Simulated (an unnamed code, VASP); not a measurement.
**One calculation of CuAu3, two programs**

Contents of INCAR:

```
PREC = Accurate
ENCUT = 610
EDIFF = 1E-8
ISMEAR = -1
SIGMA = 0.05
LREAL = False
LASPH = True
NELM = 120
ALGO = Normal
ISIF = 2
LWAVE = False
LCHARG = False
GGA = CA
LEFG = True
NBANDS = 46
GGA_COMPAT = False
```

File KPOINTS:

```
Automatic mesh
0
Gamma
  9 9 9
```

The input POSCAR:

```
CuAu3
1.0
    3.9932226885      0.0000000000      0.0000000000
    0.0000000000      3.9932226885      0.0000000000
    0.0000000000      0.0000000000      3.9932226885
Cu Au
1 3
Direct
    0.0000000000      0.0000000000      0.0000000000
    0.0000000000      0.5000000000      0.5000000000
    0.5000000000      0.0000000000      0.5000000000
    0.5000000000      0.5000000000      0.0000000000
```

Input for the unnamed code:

```yaml
crystal:
  lattice:
    - [3.9932226885, 0.0, 0.0]
    - [0.0, 3.9932226885, 0.0]
    - [0.0, 0.0, 3.9932226885]
  atoms:
    - { symbol: Cu, position: [0.0, 0.0, 0.0] }
    - { symbol: Au, position: [0.0, 0.5, 0.5] }
    - { symbol: Au, position: [0.5, 0.0, 0.5] }
    - { symbol: Au, position: [0.5, 0.5, 0.0] }
kpoints:
  mp_grid: { grid: [9, 9, 9] }
scf:
  occupations: { method: fermi_dirac, width: 0.05 }
hamiltonian:
  xc: lda
  pseudopotentials: { kind: paw }
output:
  forces: true
  stress: true
  eigenvalues: true
  efg: { contact_densities: true }
```

Change from the starting cell: volume scaled by 1.01, PAW files.

Alike in both runs: task electric field gradients; functional LDA; k mesh 9 × 9 × 9; occupations fermi-dirac, width 0.05 eV; no spin polarisation.

|  | VASP | unnamed code |
| --- | --- | --- |
| version | VASP 6.6.1 | unnamed code |
| potentials or method | VASP PAW LDA potentials, release 64 (Cu_sv_GW, Au_sv_GW) | PAW with the unnamed code's default frozen-core files, scalar-relativistic |
| plane-wave cutoff (eV) | 610 | 420 |
| valence electrons in the cell | 76 | 76 |

```tsv
	VASP	unnamed code	unnamed code less VASP
size of Vzz on the site where it differs most (V/Å²)	56.9	46.3	-10.68
```

LDA's correlation is that of Perdew and Zunger in VASP and of Perdew and Wang (1992) in the unnamed code.

Spin-orbit coupling is off throughout.

Run times:

|  | unnamed code | VASP |
| --- | --- | --- |
| wall time | 5.5 s | not given |
| run on | 1 thread | 1 core |
| processor | Intel Xeon Platinum 8488C (Sapphire Rapids) | Intel Xeon 6975P-C (Granite Rapids) |
| launch command | `dft run input.yaml --threads 1 --pin off --max-ram 4096MiB --backend cpu --events-out ev --progress --plain --runs-dir out` | `mpirun -np 1 vasp_std > vasp.out` |

Each time is that of a single run on a shared host, so it is rough. A time includes anything else that the run computed. The unnamed code was a development build.
